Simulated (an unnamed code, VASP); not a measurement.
BN in VASP and in the unnamed code

Contents of INCAR:

```
ALGO = Normal ; EDIFF = 1E-7
EDIFFG = -0.05 ; ENCUT = 600
GGA_COMPAT = False ; IBRION = 2
ISIF = 3 ; ISMEAR = 0
LASPH = True ; LCHARG = False
LREAL = False ; LWAVE = False
NELM = 120 ; NELMIN = 4
NSW = 100 ; PREC = Accurate
SIGMA = 0.1
```

The input KPOINTS:

```
k-points
0
Gamma
  9 9 6
```

File POSCAR:

```
BN
1.0
    2.5539396000      0.0000000000      0.0000000000
   -1.2769698000      2.2117765700      0.0000000000
    0.0000000000      0.0000000000      4.2268550000
B N
2 2
Direct
    0.6666666700      0.3333333300      0.9997240000
    0.3333333300      0.6666666700      0.4997240000
    0.6666666700      0.3333333300      0.6252760000
    0.3333333300      0.6666666700      0.1252760000
```

Input for the unnamed code:

```yaml
crystal:
  lattice:
    - [2.5539396, 0.0, 0.0]
    - [-1.2769698, 2.21177657, 0.0]
    - [0.0, 0.0, 4.226855]
  atoms:
    - { symbol: B, position: [0.66666667, 0.33333333, 0.999724] }
    - { symbol: B, position: [0.33333333, 0.66666667, 0.499724] }
    - { symbol: "N", position: [0.66666667, 0.33333333, 0.625276] }
    - { symbol: "N", position: [0.33333333, 0.66666667, 0.125276] }
basis:
  ecutwfc: 420
kpoints:
  mp_grid: { grid: [9, 9, 6] }
hamiltonian:
  xc: lda
  pseudopotentials: { kind: paw, paw: { folder: soft_1 } }
scf:
  occupations: { method: gaussian, width: 0.1 }
output:
  forces: true
  stress: true
  eigenvalues: true
relax:
  adjacent_minimum: "off"
  f_tol: 0.05
  max_steps: 80
  cell: { stress_tol: 0.5 }
```

Alike in both runs: task relaxation of cell and atoms; functional LDA; k mesh 9 × 9 × 6; occupations gaussian, width 0.1 eV; no spin polarisation.

|  | VASP | unnamed code |
| --- | --- | --- |
| version | VASP 6.6.1 | unnamed code |
| potentials or method | VASP PAW LDA potentials, release 64 (B, N), cutoff 600 eV | scalar-relativistic, plane waves, PAW |
| valence electrons in the cell | 16 | 16 |

The unnamed code gave:

```
gap on the k mesh at the Fermi level, each at its own relaxed structure (eV) : 4.92
relaxed volume (Å³/atom)                                                     : 5.75
relaxed cell length with the largest relative difference (Å)                 : 2.522
```

Question: Which values does VASP return?

Answer: gap on the k mesh at the Fermi level, each at its own relaxed structure (eV): 4.93; relaxed volume (Å³/atom): 5.77; relaxed cell length with the largest relative difference (Å): 2.525.

LDA's correlation is that of Perdew and Zunger in VASP and of Perdew and Wang (1992) in the unnamed code.

Cost of the runs:

|  | VASP | unnamed code |
| --- | --- | --- |
| wall time | not given | 4.9 s |
| run on | 1 core | 2 threads |
| processor | Intel Xeon Platinum 8488C (Sapphire Rapids) | Intel Xeon Platinum 8259CL (Skylake/Cascade Lake) |
| launch command | `mpirun -np 1 vasp_std > vasp.out` | `dft run input.yaml --threads 2 --pin off --max-ram 5120MiB --backend cpu --events-out ev --progress --plain --runs-dir out` |

Each time is that of a single run on a shared host, so it is rough. The unnamed code's time covers its whole relaxation, of 4 steps. The unnamed code was a development build. These times show the scale of the cost.
